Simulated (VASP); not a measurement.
Input of a VASP 6.6.1 run:

The input INCAR:

```
SYSTEM = B3N2
ALGO = Normal
EDIFF = 1E-7
EDIFFG = -0.04
ENCUT = 600
GGA = PE
GGA_COMPAT = .False.
IBRION = 2
ISIF = 3
ISMEAR = 0
LASPH = .True.
LCHARG = .False.
LREAL = .False.
LWAVE = .False.
NELM = 120
NELMIN = 4
NSW = 90
PREC = Accurate
SIGMA = 0.1
```

KPOINTS

```
k-points
0
Gamma
  6 6 6
  0 0 0
```

Contents of POSCAR:

```
B3N2
1.0
    3.7214662900      0.0000000000      0.0000000000
    0.0000000000      3.7214662900      0.0000000000
    0.0000000000      0.0000000000      3.7214662900
B N
3 2
Direct
    0.5000000000      0.0000000000      0.0000000000
    0.0000000000      0.5000000000      0.0000000000
    0.0000000000      0.0000000000      0.5000000000
    0.5000000000      0.5000000000      0.5000000000
    0.0000000000      0.0000000000      0.0000000000
```

Potentials or basis: VASP PAW PBE potentials, release 64 (B, N).

Run with:

```bash
$ cat potpaw_PBE.64/B/POTCAR potpaw_PBE.64/N/POTCAR > POTCAR
$ mpirun -np 1 vasp_std > vasp.out
```

Problem. Estimate the relaxed volume.

Solution. 7.52 Å³/atom.

Problem. What does it give for the band gap on the k mesh?

Solution. Zero (an odd number of electrons rules out a gap without spin polarisation).

Problem. What does it give for the space group after relaxing (to 0.1 Å)?

Solution. Pm-3m (No. 221).

The path:
```csv
step,energy change (eV),largest force (eV/Å),pressure (GPa),volume (Å³)
1,0.0000,0.0000,-29.25,51.54
2,-1.6721,0.0000,-4.48,38.74
3,-1.6871,0.0000,-0.94,37.86
4,-1.6878,0.0000,0.06,37.61
```

Caveat: the volume moved by over 15 % at a fixed basis, so the end points are rough; an odd number of electrons without spin polarisation forces a metal; a magnetic or distorted state may lie lower.

The PBE cell relaxation behind this (5 atoms in its input) took 41 s on one MPI rank of Intel Xeon 8481C. The host was shared with other jobs.
